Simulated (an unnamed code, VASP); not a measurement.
**MgO in VASP and in the unnamed code**

```
Mg O
1.0
     2.97668    0.00000    0.00000
    -1.48834    2.57788    0.00000
     0.00000    0.00000    2.71494
Mg O
1 1
Cartesian
  0.0000 0.0000 0.0000
  0.0000 1.7186 1.3575
```

Alike in both runs: task single point; functional HSE06; k mesh 6 × 6 × 6; occupations fermi-dirac, width 0.05 eV; no spin polarisation.

|  | VASP | unnamed code |
| --- | --- | --- |
| version | VASP 6.6.1 | unnamed code |
| potentials or method | VASP PAW PBE potentials, release 64 (Mg, O) | unnamed-code PAW |
| plane-wave cutoff (eV) | 520 | 420 |
| valence electrons in the cell | 8 | 16 |

VASP gave:

- gap on the k mesh at the Fermi level (eV): 4.23
- least direct gap on the mesh (eV): 4.65
- pressure (GPa): -10.8
- traceless stress, the component that is largest in VASP (GPa): -1.76

Problem. What did the unnamed code give for the same quantities?

Solution. gap on the k mesh at the Fermi level (eV): 4.27; least direct gap on the mesh (eV): 4.69; pressure (GPa): -10.5; traceless stress, the component that is largest in VASP (GPa): -1.70.

With one functional, cell and mesh, what is left measures potentials, basis and numerics. VASP's potentials hold 8 valence electrons a cell and the unnamed code's 16, so a difference there can come from the potentials and not from the codes.

Cost of the runs:

- unnamed code: 7.6 s of wall time on 1 NVIDIA H100 GPU, with 2 threads of an AMD EPYC 7R13 (Zen 3).

Each run was timed once on a shared host, so it is rough. A run may also have computed things that aren't shown. The unnamed code was a development build.
